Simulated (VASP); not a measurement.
# Si2Mo (I4/mmm) in VASP: single point with PBEsol

Aim: the single point of Si2Mo with PBEsol.

Program: VASP 6.6.1. These are calculated values, not measurements. Logs are shortened: lines on timing, memory, paths and dates and some standing lists are left out, and cuts for length are marked.

## (1) The cell of the first run

Symmetry: I4/mmm, No. 139, tetragonal system. The conventional cell has a = 3.200 Å, b = 3.200 Å, c = 7.782 Å, α = 90.00°, β = 90.00°, γ = 90.00°. Si (site symmetry 4mm) has 5 Mo at 2.59 to 2.61 Å and 9 Si at 2.60 to 3.20 Å within 3.4 Å. Mo (site symmetry 4/mmm) has 10 Si at 2.59 to 2.61 Å and 4 Mo at 3.20 Å within 3.4 Å.

## (2) Single point, PBEsol (zz strain of -1 %)

INCAR reads:

```
PREC     = Accurate       # precision mode
ENCUT    = 520            # plane-wave cutoff, eV
EDIFF    = 1E-7           # SCF threshold, eV
ISMEAR   = -1             # smearing method
SIGMA    = 0.03           # smearing width, eV
LREAL    = F              # projectors in reciprocal space
LASPH    = T              # aspherical terms in the spheres
NELM     = 60             # most SCF steps
ALGO     = Normal         # electronic algorithm
ISIF     = 2              # what is computed and relaxed
LWAVE    = F              # write WAVECAR
LCHARG   = F              # write CHGCAR
GGA      = PS             # functional
ISYM     = 0            
NBANDS   = 18             # bands
```

KPOINTS reads:

```
Automatic mesh
0
Gamma
  12 12 16
```

POSCAR reads:

```
Si2Mo
1.0
   -1.6000000000      1.6000000000      3.8911950000
    1.6000000000     -1.6000000000      3.8911950000
    1.6000000000      1.6000000000     -3.8911950000
Si Mo
2 1
Direct
    0.3330000000      0.3330000000      0.0000000000
    0.6670000000      0.6670000000      0.0000000000
    0.0000000000      0.0000000000      0.0000000000
```

Potentials or basis: VASP PAW PBE potentials, release 64 (Si, Mo_sv).

The run is started by

```sh
> cat potpaw_PBE.64/Si/POTCAR potpaw_PBE.64/Mo_sv/POTCAR > POTCAR
> mpirun -np 1 vasp_std > vasp.out
```

OUTCAR:

```text
PREC = Accurate
   ENCUT = 520
   EDIFF = 1E-7
   ISMEAR = -1
   LREAL = F
   LASPH = T
   NELM = 60
   ISIF = 2
   GGA = PS
   ISYM = 0

 ion  position               nearest neighbor table
   1  0.333  0.333  0.000-   3 2.59   2 2.60   2 2.61   2 2.61   2 2.61   2 2.61   3 2.61   3 2.61
                             3 2.61   3 2.61
   2  0.667  0.667  0.000-   3 2.59   1 2.60   1 2.61   1 2.61   1 2.61   1 2.61   3 2.61   3 2.61
                             3 2.61   3 2.61
   3  0.000  0.000  0.000-   1 2.59   2 2.59   2 2.61   2 2.61   2 2.61   1 2.61   1 2.61   1 2.61
                             2 2.61   1 2.61

IMPORTANT INFORMATION: All symmetrisations will be switched off!
NOSYMM: (Re-)initialisation of all symmetry stuff for point group C_1.

----------------------------------------------------------------------------------------

                                     Primitive cell

  volume of cell :      39.8458

  direct lattice vectors                    reciprocal lattice vectors
    -1.600000000  1.600000000  3.891195000     0.000000000  0.312500000  0.128495231
     1.600000000 -1.600000000  3.891195000     0.312500000  0.000000000  0.128495231
     1.600000000  1.600000000 -3.891195000     0.312500000  0.312500000  0.000000000

  length of vectors
     4.501266325  4.501266325  4.501266325     0.337886481  0.337886481  0.441941738

  position of ions in fractional coordinates (direct lattice)
     0.333000000  0.333000000  0.000000000
     0.667000000  0.667000000  0.000000000
     0.000000000  0.000000000  0.000000000

  ion indices of the primitive-cell ions
   primitive index   ion index
                 1           1
                 2           2
                 3           3

----------------------------------------------------------------------------------------

 KPOINTS: Automatic mesh

Automatic generation of k-mesh.
 Grid dimensions read from file:
 generate k-points for:   12   12   16

 Generating k-lattice:

  Cartesian coordinates                     Fractional coordinates (reciprocal lattice)
     0.000000000  0.026041667  0.010707936     0.083333333  0.000000000  0.000000000
     0.026041667  0.000000000  0.010707936     0.000000000  0.083333333  0.000000000
     0.019531250  0.019531250  0.000000000     0.000000000  0.000000000  0.062500000

  Length of vectors
     0.028157207  0.028157207  0.027621359

  Shift w.r.t. Gamma in fractional coordinates (k-lattice)
     0.000000000  0.000000000  0.000000000

 -----------------------------------------------------------------------------
|                                                                             |
|           W    W    AA    RRRRR   N    N  II  N    N   GGGG   !!!           |
|           W    W   A  A   R    R  NN   N  II  NN   N  G    G  !!!           |
|           W    W  A    A  R    R  N N  N  II  N N  N  G       !!!           |
|           W WW W  AAAAAA  RRRRR   N  N N  II  N  N N  G  GGG   !            |
|           WW  WW  A    A  R   R   N   NN  II  N   NN  G    G                |
|           W    W  A    A  R    R  N    N  II  N    N   GGGG   !!!           |
|                                                                             |
|     Your reciprocal lattice and k-lattice belong to different lattice       |
|     classes:                                                                |
|                                                                             |
|        The reciprocal lattice is body-centered tetragonal,                  |
|        whereas your k-lattice is base-centered monoclinic.                  |
|                                                                             |
|     Results are often still useful ...                                      |
|                                                                             |
 -----------------------------------------------------------------------------

 WARNING: IBZKPT: internal override: KBLOWUP is changed to .FALSE.
      ... skipping the blow-up phase ...

 Subroutine IBZKPT returns following result:
 ===========================================

 Found   1156 irreducible k-points:

 Following reciprocal coordinates:
            Coordinates               Weight
  0.000000  0.000000  0.000000      1.000000
  0.083333 -0.000000  0.000000      2.000000
  0.166667 -0.000000  0.000000      2.000000
  0.250000  0.000000 -0.000000      2.000000
  0.333333 -0.000000 -0.000000      2.000000
  0.416667 -0.000000  0.000000      2.000000
[... 16 lines left out ...]
  0.250000  0.166667  0.000000      2.000000
  0.333333  0.166667  0.000000      2.000000
 [... further k-points ...]
   k-points           NKPTS =   1156   k-points in BZ     NKDIM =   1156   number of bands    NBANDS=     18
   number of dos      NEDOS =    301   number of ions     NIONS =      3
   total plane-waves  NPLWV =  46656
   dimension x,y,z NGX =    36 NGY =   36 NGZ =   36
   dimension x,y,z NGXF=    72 NGYF=   72 NGZF=   72
   ions per type =               2   1
   NGX,Y,Z   is equivalent  to a cutoff of  13.30, 13.30, 13.30 a.u.
   NGXF,Y,Z  is equivalent  to a cutoff of  26.59, 26.59, 26.59 a.u.
 SYSTEM =  unknown system
   PREC   = accura    normal or accurate (medium, high low for compatibility)
   ISTART =      0    job   : 0-new  1-cont  2-samecut
   ICHARG =      2    charge: 1-file 2-atom 10-const
   ISPIN  =      1    spin polarized calculation?
   LNONCOLLINEAR =      F non collinear calculations
   LSORBIT =      F    spin-orbit coupling
   LASPH  =      T    aspherical Exc in radial PAW
   ENCUT  =  520.0 eV  38.22 Ry    6.18 a.u.   8.37  8.37  8.37*2*pi/ulx,y,z
   NELM   =     60;   NELMIN=  2; NELMDL= -5     # of ELM steps
   EDIFF  = 0.1E-06   stopping-criterion for ELM
   LREAL  =      F    real-space projection
   EDIFFG = 0.1E-05   stopping-criterion for IOM
   NSW    =      0    number of steps for IOM
   IBRION =     -1    ionic relax: 0-MD 1-quasi-New 2-CG
   NFREE  =      0    steps in history (QN), initial steepest desc. (CG)
   ISIF   =      2    stress and relaxation
   ISYM   =      0    0-nonsym 1-usesym 2-fastsym
   POTIM  = 0.5000    time-step for ionic-motion
   TEBEG  =    0.0;   TEEND  =   0.0 temperature during run
   PSTRESS=    0.0 pullay stress
   NELECT =      22.0000    total number of electrons
   NUPDOWN=      -1.0000    fix difference up-down
   EMIN   =  10.00;   EMAX   =-10.00  energy-range for DOS
   EFERMI =   0.00;   METHOD = LEGACY
   ISMEAR =    -1;   SIGMA  =   0.03  broadening in eV -4-tet -1-fermi 0-gaus
   EFERMI_NEDOS =   21; number of points for ismear=-14 and -15
   IALGO  =     38    algorithm
   IMIX   =      4    mixing-type and parameters
     AMIX     =   0.40;   BMIX     =  1.00
     AMIX_MAG =   1.60;   BMIX_MAG =  1.00
  volume/ion in A,a.u.               =      13.28        89.63
  Fermi-wavevector in a.u.,A,eV,Ry     =   1.343037  2.537972 24.541498  1.803749
  Thomas-Fermi vector in A             =   2.471143
   LORBIT       =      0    0 simple, 1 ext, 2 COOP (PROOUT), +10 PAW based schemes
   GGA     = PS    functional components
   LHFCALC =     F    Hartree Fock is set to
   AEXX    =    0.0000 exact exchange contribution
   IVDW    =     0    specifies the selected vdW correction
   LEPSILON=     F    determine dielectric tensor
   LRPA    =     F    only Hartree local field effects (RPA)
 non-spin polarized calculation
  energy-cutoff  :      520.00
  volume of cell :       39.85
 maximum number of plane-waves:      1093
 NGX is ok and might be reduce to    36

 number of electron      22.0000000 magnetization

 Free energy of the ion-electron system (eV)
  ---------------------------------------------------
  ext. energy  EPLUGINS =         0.00000000
  ---------------------------------------------------
  free energy    TOTEN  =       -25.07296312 eV

  energy without entropy =      -25.07228935  energy(sigma->0) =      -25.07262624

 E-fermi :  12.3318     XC(G=0): -12.5572

 val. band max:       12.3009665516   @ k =  -0.2500  -0.2500   0.1875
 cond. band min:      12.3328835511   @ k =  -0.0000   0.0833   0.0000
 fundamental gap:      0.0319169995
 Fermi energy:        12.3318480214

 k-point     1 :       0.0000    0.0000    0.0000
  band No.  band energies     occupation
      1     -48.2941      2.00000
      2     -22.4914      2.00000
      3     -22.3979      2.00000
      4     -22.3969      2.00000
      5      -1.1924      2.00000
      6       5.9318      2.00000
[... 10 lines left out ...]
     17      17.4789      0.00000
     18      17.4794      0.00000

 k-point     2 :       0.0833   -0.0000    0.0000
  band No.  band energies     occupation
      1     -48.2928      2.00000
      2     -22.4902      2.00000
      3     -22.4152      2.00000
      4     -22.3957      2.00000
      5      -1.0654      2.00000
      6       5.9419      2.00000
[... 10 lines left out ...]
     17      17.5847      0.00000
     18      18.1806      0.00000

 k-point     3 :       0.1667   -0.0000    0.0000
  band No.  band energies     occupation
      1     -48.2894      2.00000
      2     -22.4868      2.00000
      3     -22.4634      2.00000
      4     -22.3913      2.00000
      5      -0.6912      2.00000
      6       5.9044      2.00000
[... 10 lines left out ...]
     17      18.2400      0.00000
     18      19.5853      0.00000

 k-point     4 :       0.2500    0.0000   -0.0000
  band No.  band energies     occupation
      1     -48.2847      2.00000
      2     -22.5291      2.00000
      3     -22.4818      2.00000
      4     -22.3852      2.00000
      5      -0.0893      2.00000
      6       5.5599      2.00000
[... 10 lines left out ...]
     17      19.2625      0.00000
     18      21.2252      0.00000

 k-point     5 :       0.3333   -0.0000   -0.0000
  band No.  band energies     occupation
      1     -48.2800      2.00000
      2     -22.5937      2.00000
      3     -22.4771      2.00000
      4     -22.3790      2.00000
      5       0.7088      2.00000
      6       4.7751      2.00000
[... 10 lines left out ...]
     17      19.3178      0.00000
     18      21.5028      0.00000

 k-point     6 :       0.4167   -0.0000    0.0000
  band No.  band energies     occupation
      1     -48.2765      2.00000
      2     -22.6406      2.00000
      3     -22.4735      2.00000
      4     -22.3745      2.00000
      5       1.6594      2.00000
      6       3.7778      2.00000
[... 307 lines left out ...]
 k-point    21 :       0.0833    0.1667    0.0000
  band No.  band energies     occupation
      1     -48.2881      2.00000
      2     -22.4869      2.00000
      3     -22.4616      2.00000
      4     -22.4088      2.00000
      5      -0.4995      2.00000
      6       5.6162      2.00000
[... 10 lines left out ...]
     17      18.5074      0.00000
     18      19.6323      0.00000

 k-point    22 :       0.1667    0.1667    0.0000
  band No.  band energies     occupation
      1     -48.2847      2.00000
      2     -22.4843      2.00000
      3     -22.4591      2.00000
      4     -22.4535      2.00000
      5      -0.0794      2.00000
      6       5.3780      2.00000
[... 10 lines left out ...]
     17      19.1087      0.00000
     18      20.1892      0.00000

 k-point    23 :       0.2500    0.1667    0.0000
  band No.  band energies     occupation
      1     -48.2800      2.00000
      2     -22.5214      2.00000
      3     -22.4788      2.00000
      4     -22.4491      2.00000
      5       0.5438      2.00000
      6       5.0939      2.00000
[... 10 lines left out ...]
     17      19.2684      0.00000
     18      20.9083      0.00000

 k-point    24 :       0.3333    0.1667    0.0000
  band No.  band energies     occupation
      1     -48.2754      2.00000
      2     -22.5848      2.00000
      3     -22.4731      2.00000
      4     -22.4421      2.00000
      5       1.3335      2.00000
      6       4.5794      2.00000
[... 10 lines left out ...]
     17      19.9148      0.00000
     18      20.8800      0.00000

 [... further k-points ...]

------------------------ aborting loop because EDIFF is reached ----------------------------------------

  FORCE on cell =-STRESS in cart. coord.  units (eV):
  Direction    XX          YY          ZZ          XY          YZ          ZX
  --------------------------------------------------------------------------------------
  -------------------------------------------------------------------------------------
  Total       -0.2494122     -0.2494122      0.5164258      0.0027297     -0.0015304     -0.0015304
  in kB      -10.0287149    -10.0287171     20.7651725      0.1097593     -0.0615368     -0.0615366
  external PRESSURE =       0.2359135 kB  Pullay stress =       0.0000000 kB

 VOLUME and BASIS-vectors are now :
 -----------------------------------------------------------------------------
  energy-cutoff  :      520.00
  volume of cell :       39.85
      direct lattice vectors                 reciprocal lattice vectors
    -1.600000000  1.600000000  3.891195000     0.000000000  0.312500000  0.128495231
     1.600000000 -1.600000000  3.891195000     0.312500000  0.000000000  0.128495231
     1.600000000  1.600000000 -3.891195000     0.312500000  0.312500000  0.000000000

 POSITION                                       TOTAL-FORCE (eV/Angst)
 -----------------------------------------------------------------------------------
      0.00000      0.00000      2.59154         0.000799      0.000799      0.310318
      0.00000      0.00000      5.19085        -0.000799     -0.000799     -0.310318
      0.00000      0.00000      0.00000        -0.000000      0.000000      0.000000
 -----------------------------------------------------------------------------------
    total drift:                               -0.000000      0.000000      0.000000

  FREE ENERGIE OF THE ION-ELECTRON SYSTEM (eV)
  ---------------------------------------------------
  free  energy   TOTEN  =       -25.0729631222 eV

  energy  without entropy=      -25.0722893525  energy(sigma->0) =      -25.07262624
```

Run time: 31 min. Hardware: 1 thread of AMD EPYC (Zen 3), shared host; peak memory 0.81 GiB.

Results:

* Free energy: -25.0730 eV
* Pressure: 0.0 GPa
* Largest force: 0.310 eV/Å
* Band gap on the k mesh: zero (bands 11 and 12 overlap by 1.03 eV)

Forces in eV/Å, atoms in the order of the input:
```
Si   0.001  0.001  0.310
Si  -0.001 -0.001 -0.310
Mo   0.000  0.000  0.000
```

Stress tensor (GPa, compression positive):
```
-1.00  0.01 -0.01
 0.01 -1.00 -0.01
-0.01 -0.01  2.08
```

Caveat: the cell differs from its parent crystal (zz strain of -1 %); the PAW data sets were made with another functional, which shifts forces and pressure a little.

The gap in the log of VASP goes by the Fermi energy; the results here count the filled bands.